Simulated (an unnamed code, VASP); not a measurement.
# Two plane-wave programs on HC

INCAR

```
SYSTEM = HC
PREC = Accurate ; ENCUT = 1000
EDIFF = 1E-6 ; ISMEAR = 0
SIGMA = 0.05 ; LREAL = .False.
LASPH = .True. ; NELM = 120
ALGO = Normal ; ISIF = 2
LWAVE = .False. ; LCHARG = .False.
LDIPOL = .True. ; IDIPOL = 3
DIPOL = 0.5 0.5 0.631 ; GGA = PE
IVDW = 12 ; NBANDS = 13
GGA_COMPAT = .False. ; NELMDL = -8
```

Contents of KPOINTS:

```
Automatic mesh
0
Gamma
  2 2 1
  0 0 0
```

POSCAR

```
HC
1.0
    9.8601980332      0.0000000000      0.0000000000
   -4.9300990166      8.5391819831      0.0000000000
    0.0000000000      0.0000000000     18.0016100064
C H
2 2
Direct
    0.0803706516      0.9147835858      0.6306150172
   -0.0608661467      0.8429416767      0.6318241008
    0.2055987913      0.9784952882      0.6282577474
   -0.1862013542      0.7791857781      0.6315837494
```

Input for the unnamed code:

```yaml
crystal:
  lattice:
    - [9.8601980332, 0.0, 0.0]
    - [-4.9300990166, 8.5391819831, 0.0]
    - [0.0, 0.0, 18.0016100064]
  atoms:
    - { symbol: C, position: [0.0803706516, 0.9147835858, 0.6306150172] }
    - { symbol: C, position: [-0.0608661467, 0.8429416767, 0.6318241008] }
    - { symbol: H, position: [0.2055987913, 0.9784952882, 0.6282577474] }
    - { symbol: H, position: [-0.1862013542, 0.7791857781, 0.6315837494] }
basis:
  ecutwfc: 420
kpoints:
  mp_grid: { grid: [2, 2, 1] }
hamiltonian:
  xc: pbe
  dispersion: d3bj
scf:
  occupations: { method: gaussian, width: 0.05 }
output:
  forces: true
  eigenvalues: true
  write_density: true
  volumetric_format: npy
efield:
  axis: 3
  dipole_correction: true
  ramp_width: 0.04
```

Alike in both runs: task single point; functional PBE; dispersion D3(BJ); k mesh 2 × 2 × 1; occupations gaussian, width 0.05 eV; no spin polarisation.

|  | VASP | unnamed code |
| --- | --- | --- |
| version | VASP 6.6.1 | unnamed code |
| potentials or method | VASP PAW PBE potentials, release 64 (C_h, H_h) | scalar-relativistic, plane waves, PAW |
| plane-wave cutoff (eV) | 1000 | 420 |
| valence electrons in the cell | 10 | 10 |

The unnamed code gave:

| Item | Value |
| --- | --- |
| gap on the k mesh at the Fermi level (eV) | 6.69 |
| rms of the force components (eV/Å) | 0.025 |

Problem. Estimate VASP's values.

Solution. gap on the k mesh at the Fermi level (eV): 6.69; rms of the force components (eV/Å): 0.026.

Atom by atom the forces differ by 0.006 eV/Å (rms over components).

Run times:

- unnamed code: 3 s of wall time on 4 threads of an Intel Xeon Platinum 8259CL (Skylake/Cascade Lake), started by `dft run input.yaml --threads 4 --pin off --max-ram 10240MiB --backend cpu --events-out ev --progress --plain --runs-dir out`.

Each time is that of a single run on a host shared with other jobs, which can slow it. A run may also have computed things that aren't shown. The unnamed code was a development build.
